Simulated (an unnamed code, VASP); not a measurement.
**Two plane-wave programs on WS2**

Contents of INCAR:

```
SYSTEM = WS2
PREC = Accurate ; ENCUT = 500
EDIFF = 1E-6 ; ISMEAR = 1
SIGMA = 0.15 ; LREAL = .FALSE.
LASPH = .TRUE. ; NELM = 120
ALGO = Normal ; ISIF = 2
LWAVE = .FALSE. ; LCHARG = .FALSE.
NBANDS = 20 ; GGA_COMPAT = .FALSE.
```

KPOINTS

```
Automatic mesh
0
G
  11 11 11
  0 0 0
```

POSCAR

```
WS2
1.0
    1.5790000000      0.9116360000      6.1633330000
   -1.5790000000      0.9116360000      6.1633330000
    0.0000000000     -1.8232720000      6.1633330000
W S
1 2
Direct
    0.0000000000      0.0000000000      0.0000000000
    0.2497000000      0.2497000000      0.2497000000
    0.4190000000      0.4190000000      0.4190000000
```

Input for the unnamed code:

```yaml
crystal:
  lattice:
    - [1.579, 0.911636, 6.163333]
    - [-1.579, 0.911636, 6.163333]
    - [0.0, -1.823272, 6.163333]
  atoms:
    - { symbol: W, position: [0.0, 0.0, 0.0] }
    - { symbol: S, position: [0.24970000000000003, 0.2497, 0.24970000000000003] }
    - { symbol: S, position: [0.419, 0.41899999999999993, 0.419] }
basis:
  ecutwfc: 489.804952427784
kpoints:
  mp_grid:
    grid: [11, 11, 11]
    shift: [0.0, 0.0, 0.0]
hamiltonian:
  xc: lda
  pseudopotentials:
    kind: paw
scf:
  occupations:
    method: cold
    width: 0.15
output:
  stress: true
```

Alike in both runs: task single point; functional LDA; k mesh 11 × 11 × 11; no spin polarisation.

|  | VASP | unnamed code |
| --- | --- | --- |
| version | VASP 6.6.1 | unnamed code |
| potentials or method | VASP PAW LDA potentials, release 64 (W_sv, S), cutoff 500 eV | plane waves, PAW |
| occupations | methfessel-paxton of order 1, width 0.15 eV | cold, width 0.15 eV |
| valence electrons in the cell | 26 | 26 |

|  | VASP | unnamed code | unnamed code less VASP |
| --- | --- | --- | --- |
| pressure (GPa) | -3.3 | -3.7 | -0.38 |
| traceless stress, the component that is largest in VASP (GPa) | 0.34 | 0.32 | -0.017 |

LDA's correlation is that of Perdew and Zunger in VASP and of Perdew and Wang (1992) in the unnamed code.

Neither program's run includes spin-orbit coupling.
